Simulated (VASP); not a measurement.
# InP (F-43m) in VASP: single point with r2SCAN

Aim: the single point of InP with r2SCAN.

Program: VASP 6.6.1. These are calculated values, not measurements. Logs are shortened: lines on timing, memory, paths and dates and some standing lists are left out, and cuts for length are marked.

## Step 1: The cell of the first run

It takes space group F-43m (No. 216, cubic). Conventional cell: a = 5.861 Å, b = 5.861 Å, c = 5.861 Å, α = 90.00°, β = 90.00°, γ = 90.00°. In (site symmetry -43m) has 4 P at 2.54 Å within 3.3 Å. Within 3.3 Å of P (site symmetry -43m) lie 4 In at 2.54 Å.

## Step 2: Single point, r2SCAN

Contents of POSCAR:

```
InP
1.0
    0.0000000000      2.9305000000      2.9305000000
    2.9305000000      0.0000000000      2.9305000000
    2.9305000000      2.9305000000      0.0000000000
In P
1 1
Direct
    0.0000000000      0.0000000000      0.0000000000
    0.2500000000      0.2500000000      0.2500000000
```

Contents of INCAR.step1:

```
SYSTEM = InP
PREC = Accurate ; ENCUT = 550
ISMEAR = 0 ; SIGMA = 0.01
LREAL = .False. ; LASPH = .True.
NELM = 120 ; NBANDS = 16
GGA = PE ; ALGO = Normal
EDIFF = 1E-5 ; LWAVE = .True.
LCHARG = .False. ; GGA_COMPAT = .False.
```

Contents of INCAR.step2:

```
SYSTEM = InP
PREC = Accurate ; ENCUT = 550
EDIFF = 1E-6 ; ISMEAR = 0
SIGMA = 0.01 ; LREAL = .False.
LASPH = .True. ; NELM = 120
ALGO = Normal ; ISIF = 2
LWAVE = .False. ; LCHARG = .True.
METAGGA = R2SCAN ; LMIXTAU = .True.
LELF = .True. ; LVHAR = .True.
NBANDS = 16 ; ISTART = 1
GGA_COMPAT = .False.
```

Contents of KPOINTS:

```
regular mesh
0
Gamma
  4 4 4
  0 0 0
```

Potentials or basis: VASP PAW PBE potentials, release 64 (In_d, P).

Command:

```
cat potpaw_PBE.64/In_d/POTCAR potpaw_PBE.64/P/POTCAR > POTCAR
cp INCAR.step1 INCAR
mpirun -np 1 vasp_std > vasp.out
cp INCAR.step2 INCAR
mpirun -np 1 vasp_std > vasp.out
```

OUTCAR:

```text
SYSTEM = InP
   PREC = Accurate
   ENCUT = 550
   EDIFF = 1E-6
   ISMEAR = 0
   LREAL = .False.
   LASPH = .True.
   NELM = 120
   ISIF = 2
   METAGGA = R2SCAN
   ISTART = 1

 ion  position               nearest neighbor table
   1  0.000  0.000  0.000-   2 2.54   2 2.54   2 2.54   2 2.54
   2  0.250  0.250  0.250-   1 2.54   1 2.54   1 2.54   1 2.54

  LATTYP: Found a face centered cubic cell.
 ALAT       =     5.8610000000

  Lattice vectors:

 A1 = (   0.0000000000,   2.9305000000,   2.9305000000)
 A2 = (   2.9305000000,   0.0000000000,   2.9305000000)
 A3 = (   2.9305000000,   2.9305000000,   0.0000000000)

Analysis of symmetry for initial positions (statically):
=====================================================================
 Subroutine PRICEL returns:
 Original cell was already a primitive cell.

 Routine SETGRP: Setting up the symmetry group for a
 face centered cubic supercell.

 Subroutine GETGRP returns: Found 24 space group operations
 (whereof 24 operations were pure point group operations)
 out of a pool of 48 trial point group operations.

The static configuration has the point symmetry T_d .

Analysis of symmetry for dynamics (positions and initial velocities):
=====================================================================
 Subroutine PRICEL returns:
 Original cell was already a primitive cell.

 Routine SETGRP: Setting up the symmetry group for a
 face centered cubic supercell.

 Subroutine GETGRP returns: Found 24 space group operations
 (whereof 24 operations were pure point group operations)
 out of a pool of 48 trial point group operations.

The dynamic configuration has the point symmetry T_d .

 Subroutine INISYM returns: Found 24 space group operations
 (whereof 24 operations are pure point group operations),
 and found     1 'primitive' translations

----------------------------------------------------------------------------------------

                                     Primitive cell

  volume of cell :      50.3333

  direct lattice vectors                    reciprocal lattice vectors
     0.000000000  2.930500000  2.930500000    -0.170619348  0.170619348  0.170619348
     2.930500000  0.000000000  2.930500000     0.170619348 -0.170619348  0.170619348
     2.930500000  2.930500000  0.000000000     0.170619348  0.170619348 -0.170619348

  length of vectors
     4.144352845  4.144352845  4.144352845     0.295521380  0.295521380  0.295521380

  position of ions in fractional coordinates (direct lattice)
     0.000000000  0.000000000  0.000000000
     0.250000000  0.250000000  0.250000000

  ion indices of the primitive-cell ions
   primitive index   ion index
                 1           1
                 2           2

----------------------------------------------------------------------------------------

 KPOINTS: regular mesh

Automatic generation of k-mesh.
 Grid dimensions read from file:
 generate k-points for:    4    4    4

 Generating k-lattice:

  Cartesian coordinates                     Fractional coordinates (reciprocal lattice)
    -0.042654837  0.042654837  0.042654837     0.250000000  0.000000000  0.000000000
     0.042654837 -0.042654837  0.042654837     0.000000000  0.250000000  0.000000000
     0.042654837  0.042654837 -0.042654837     0.000000000  0.000000000  0.250000000

  Length of vectors
     0.073880345  0.073880345  0.073880345

  Shift w.r.t. Gamma in fractional coordinates (k-lattice)
     0.000000000  0.000000000  0.000000000

 Subroutine IBZKPT returns following result:
 ===========================================

 Found      8 irreducible k-points:

 Following reciprocal coordinates:
            Coordinates               Weight
  0.000000  0.000000  0.000000      1.000000
  0.250000  0.000000  0.000000      8.000000
  0.500000  0.000000  0.000000      4.000000
  0.250000  0.250000  0.000000      6.000000
  0.500000  0.250000  0.000000     24.000000
 -0.250000  0.250000  0.000000     12.000000
  0.500000  0.500000  0.000000      3.000000
 -0.250000  0.500000  0.250000      6.000000
   k-points           NKPTS =      8   k-points in BZ     NKDIM =      8   number of bands    NBANDS=     16
   number of dos      NEDOS =    301   number of ions     NIONS =      2
   total plane-waves  NPLWV =  32768
   dimension x,y,z NGX =    32 NGY =   32 NGZ =   32
   dimension x,y,z NGXF=    64 NGYF=   64 NGZF=   64
   ions per type =               1   1
   NGX,Y,Z   is equivalent  to a cutoff of  12.84, 12.84, 12.84 a.u.
   NGXF,Y,Z  is equivalent  to a cutoff of  25.67, 25.67, 25.67 a.u.
 SYSTEM =  InP
   PREC   = accura    normal or accurate (medium, high low for compatibility)
   ISTART =      1    job   : 0-new  1-cont  2-samecut
   ICHARG =      0    charge: 1-file 2-atom 10-const
   ISPIN  =      1    spin polarized calculation?
   LNONCOLLINEAR =      F non collinear calculations
   LSORBIT =      F    spin-orbit coupling
   LASPH  =      T    aspherical Exc in radial PAW
   ENCUT  =  550.0 eV  40.42 Ry    6.36 a.u.   7.92  7.92  7.92*2*pi/ulx,y,z
   NELM   =    120;   NELMIN=  2; NELMDL=  0     # of ELM steps
   EDIFF  = 0.1E-05   stopping-criterion for ELM
   LREAL  =      F    real-space projection
[... 7 lines left out ...]
   TEBEG  =    0.0;   TEEND  =   0.0 temperature during run
   PSTRESS=    0.0 pullay stress
   NELECT =      18.0000    total number of electrons
   NUPDOWN=      -1.0000    fix difference up-down
   EMIN   =  10.00;   EMAX   =-10.00  energy-range for DOS
   EFERMI =   0.00;   METHOD = LEGACY
   ISMEAR =     0;   SIGMA  =   0.01  broadening in eV -4-tet -1-fermi 0-gaus
   EFERMI_NEDOS =   21; number of points for ismear=-14 and -15
   IALGO  =     38    algorithm
   IMIX   =      4    mixing-type and parameters
     AMIX     =   0.40;   BMIX     =  1.00
     AMIX_MAG =   1.60;   BMIX_MAG =  1.00
  volume/ion in A,a.u.               =      25.17       169.83
  Fermi-wavevector in a.u.,A,eV,Ry     =   1.162021  2.195901 18.371846  1.350293
  Thomas-Fermi vector in A             =   2.298587
   LORBIT       =      0    0 simple, 1 ext, 2 COOP (PROOUT), +10 PAW based schemes
   METAGGA = R2SCAN    functional components
   LHFCALC =     F    Hartree Fock is set to
   AEXX    =    0.0000 exact exchange contribution
   IVDW    =     0    specifies the selected vdW correction
   LEPSILON=     F    determine dielectric tensor
   LRPA    =     F    only Hartree local field effects (RPA)
 non-spin polarized calculation
 Gauss-broadening in eV      SIGMA  =   0.01
  energy-cutoff  :      550.00
  volume of cell :       50.33
 maximum number of plane-waves:      1480
   NGX = 15   NGY = 15   NGZ = 15

 number of electron      18.0000005 magnetization

 Free energy of the ion-electron system (eV)
  ---------------------------------------------------
  ext. energy  EPLUGINS =         0.00000000
  ---------------------------------------------------
  free energy    TOTEN  =       -32.19274685 eV

  energy without entropy =      -32.19274685  energy(sigma->0) =      -32.19274685

 E-fermi :   5.1050     XC(G=0):  -9.8683

 val. band max:        5.0499627966   @ k =   0.0000   0.0000   0.0000
 cond. band min:       6.2089097591   @ k =   0.0000   0.0000   0.0000
 fundamental gap:      1.1589469624
 Fermi energy:         5.1050337868

 k-point     1 :       0.0000    0.0000    0.0000
  band No.  band energies     occupation
      1      -9.6479      2.00000
      2      -9.6479      2.00000
      3      -9.6479      2.00000
      4      -9.4701      2.00000
      5      -9.4701      2.00000
      6      -6.9519      2.00000
      7       5.0500      2.00000
      8       5.0500      2.00000
      9       5.0500      2.00000
     10       6.2089      0.00000
     11       9.4676      0.00000
     12       9.4676      0.00000
     13       9.4676      0.00000
     14      14.1375      0.00000
     15      14.9501      0.00000
     16      14.9501      0.00000

 k-point     2 :       0.2500    0.0000    0.0000
  band No.  band energies     occupation
      1      -9.7177      2.00000
      2      -9.6224      2.00000
      3      -9.6224      2.00000
      4      -9.4674      2.00000
      5      -9.4674      2.00000
      6      -6.2385      2.00000
      7       1.5534      2.00000
      8       4.4711      2.00000
      9       4.4711      2.00000
     10       7.2156      0.00000
     11      10.1921      0.00000
     12      10.1921      0.00000
     13      10.7947      0.00000
     14      14.0720      0.00000
     15      14.0720      0.00000
     16      14.6610      0.00000

 k-point     3 :       0.5000    0.0000    0.0000
  band No.  band energies     occupation
      1      -9.7799      2.00000
      2      -9.6042      2.00000
      3      -9.6042      2.00000
      4      -9.4568      2.00000
      5      -9.4568      2.00000
      6      -5.1420      2.00000
      7      -0.8481      2.00000
      8       4.0376      2.00000
      9       4.0376      2.00000
     10       6.8983      0.00000
     11      10.1857      0.00000
     12      10.1857      0.00000
     13      12.5749      0.00000
     14      15.1276      0.00000
     15      16.2662      0.00000
     16      16.2662      0.00000

 k-point     4 :       0.2500    0.2500    0.0000
  band No.  band energies     occupation
      1      -9.7610      2.00000
      2      -9.5929      2.00000
      3      -9.5929      2.00000
      4      -9.4944      2.00000
      5      -9.4513      2.00000
      6      -6.0048      2.00000
      7       1.6934      2.00000
      8       3.5842      2.00000
      9       3.5842      2.00000
     10       7.7954      0.00000
     11       8.5453      0.00000
     12      11.8864      0.00000
     13      11.8864      0.00000
     14      12.4193      0.00000
     15      15.5215      0.00000
     16      17.7815      0.00000

 k-point     5 :       0.5000    0.2500    0.0000
  band No.  band energies     occupation
      1      -9.8060      2.00000
      2      -9.5790      2.00000
      3      -9.5670      2.00000
      4      -9.4916      2.00000
      5      -9.4478      2.00000
      6      -4.8711      2.00000
      7      -0.4038      2.00000
      8       2.2474      2.00000
      9       3.2378      2.00000
     10       7.8845      0.00000
     11       9.7970      0.00000
     12      11.6677      0.00000
     13      12.1553      0.00000
     14      15.1308      0.00000
     15      16.3947      0.00000
     16      17.7167      0.00000

 k-point     6 :      -0.2500    0.2500    0.0000
  band No.  band energies     occupation
      1      -9.7753      2.00000
      2      -9.5959      2.00000
      3      -9.5902      2.00000
      4      -9.4710      2.00000
      5      -9.4651      2.00000
      6      -5.2771      2.00000
      7       0.1788      2.00000
      8       2.1291      2.00000
      9       3.9819      2.00000
     10       8.4146      0.00000
     11      10.4816      0.00000
     12      11.0428      0.00000
     13      11.0807      0.00000
     14      13.5682      0.00000
     15      16.0602      0.00000
     16      17.5419      0.00000

 k-point     7 :       0.5000    0.5000    0.0000
  band No.  band energies     occupation
      1      -9.8511      2.00000
      2      -9.5351      2.00000
      3      -9.5351      2.00000
      4      -9.5236      2.00000
      5      -9.4324      2.00000
      6      -4.4602      2.00000
      7      -0.8457      2.00000
      8       2.6310      2.00000
      9       2.6310      2.00000
     10       7.0269      0.00000
     11       7.5772      0.00000
     12      14.9323      0.00000
     13      15.3518      0.00000
     14      15.3518      0.00000
     15      16.3621      0.00000
     16      17.4684      0.00000

 k-point     8 :      -0.2500    0.5000    0.2500
  band No.  band energies     occupation
      1      -9.8173      2.00000
      2      -9.5808      2.00000
      3      -9.5421      2.00000
      4      -9.4932      2.00000
      5      -9.4537      2.00000
      6      -4.3780      2.00000
      7      -0.6826      2.00000
      8       1.9802      2.00000
      9       2.0340      2.00000
     10       9.6086      0.00000
     11       9.8458      0.00000
     12      11.0698      0.00000
     13      11.6169      0.00000
     14      15.9767      0.00000
     15      16.9589      0.00000
     16      17.7751      0.00000

------------------------ aborting loop because EDIFF is reached ----------------------------------------

  FORCE on cell =-STRESS in cart. coord.  units (eV):
  Direction    XX          YY          ZZ          XY          YZ          ZX
  --------------------------------------------------------------------------------------
  -------------------------------------------------------------------------------------
  Total        0.5608663      0.5608663      0.5608663     -0.0000000      0.0000000     -0.0000000
  in kB       17.8531459     17.8531459     17.8531459     -0.0000000      0.0000000     -0.0000000
  external PRESSURE =      17.8531459 kB  Pullay stress =       0.0000000 kB

 VOLUME and BASIS-vectors are now :
 -----------------------------------------------------------------------------
  energy-cutoff  :      550.00
  volume of cell :       50.33
      direct lattice vectors                 reciprocal lattice vectors
     0.000000000  2.930500000  2.930500000    -0.170619348  0.170619348  0.170619348
     2.930500000  0.000000000  2.930500000     0.170619348 -0.170619348  0.170619348
     2.930500000  2.930500000  0.000000000     0.170619348  0.170619348 -0.170619348

 POSITION                                       TOTAL-FORCE (eV/Angst)
 -----------------------------------------------------------------------------------
      0.00000      0.00000      0.00000         0.000000      0.000000      0.000000
      1.46525      1.46525      1.46525        -0.000000     -0.000000     -0.000000
 -----------------------------------------------------------------------------------
    total drift:                               -0.000000     -0.000000      0.000000

  FREE ENERGIE OF THE ION-ELECTRON SYSTEM (eV)
  ---------------------------------------------------
  free  energy   TOTEN  =       -32.1927468540 eV

  energy  without entropy=      -32.1927468540  energy(sigma->0) =      -32.19274685
```

Wall time 26 s (1 thread of Intel Xeon 8481C, shared host); peak memory 0.19 GiB.

Results:

* Free energy: -32.1927 eV
* Pressure: 1.8 GPa
* Band gap on the k mesh: 1.16 eV

Caveat: the k points lie up to 0.46 Å⁻¹ apart; the PAW data sets were made with another functional, which shifts forces and pressure a little; spin-orbit coupling is left out, which moves the levels of the heavy elements. r2SCAN opens gaps a little over a GGA but as a rule still falls short of measured ones.
